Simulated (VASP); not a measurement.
ZrH5:

```xyz
6
Lattice="4.2685 0.0000 0.0000 -2.1343 3.6966 0.0000 0.0000 0.0000 4.0169" Properties=species:S:1:pos:R:3 pbc="T T T"
Zr    0.0000    0.0000    0.0000
H     1.3939    0.0000    2.0085
H     1.4373    2.4895    2.0085
H    -0.6970    1.2072    2.0085
H     0.0000    2.4644    0.0000
H     2.1343    1.2322    0.0000
```

The cell was generated, and may not be a known phase.

| Item | Value |
| --- | --- |
| Program | VASP 6.6.1 |
| Task | relaxation of cell and atoms |
| Functional | PBE |
| Potentials or basis | VASP PAW PBE potentials, release 64 (Zr_sv, H) |
| Cutoff | 500 eV |
| k mesh | 4 × 4 × 4 |
| Occupations | gaussian, width 0.2 eV |
| Spin | no spin polarisation |

At the start: pressure -24.5 GPa; volume 10.56 Å³/atom.

Task: How do energy, volume and symmetry change on relaxing?

Result: Over 8 steps the energy falls by 499.9 meV/atom and the volume is 6.60 Å³/atom (-37.5 %); space group P-62m (No. 189, to 0.1 Å) before and after.

Step by step:
```
step  energy change (eV)  largest force (eV/Å)  pressure (GPa)  volume (Å³)
   1              0.0000                1.0514          -24.45        63.38
   2             -2.2039                0.7505          -18.91        49.68
   3             -2.9416                0.2644           -6.04        41.95
   4             -2.9748                0.0125            1.41        39.49
   5             -2.9798                0.0822           -0.69        40.11
   6             -2.9944                0.0899           -0.43        39.88
   7             -2.9981                0.0953           -0.13        39.68
   8             -2.9997                0.0593            0.31        39.60
```

Final structure:
```
Zr H
1.0
     3.71763    0.00000    0.00000
    -1.85882    3.21956    0.00000
     0.00000    0.00000    3.30891
Zr H
1 5
Direct
  0.00000 0.00000 0.00000
  0.30012 0.00000 0.50000
  0.69988 0.69988 0.50000
  0.00000 0.30012 0.50000
  0.33333 0.66667 0.00000
  0.66667 0.33333 0.00000
```

Caveat: the k points lie up to 0.49 Å⁻¹ apart in the final cell, too coarse for converged energies and pressures of a metal; the volume moved by over 15 % at a fixed basis, so the end points are rough; an odd number of electrons without spin polarisation forces a metal; a magnetic or distorted state may lie lower; the relaxation stopped at a loose force limit of 0.08 eV/Å, so its end isn't a converged minimum.

Run time: the PBE cell relaxation behind this (6 atoms in its input) took 93 s of wall time on one MPI rank of Intel Xeon (Emerald Rapids). Command: `mpirun -np 1 vasp_std > vasp.out`. The host was shared with other jobs, which can slow a run.
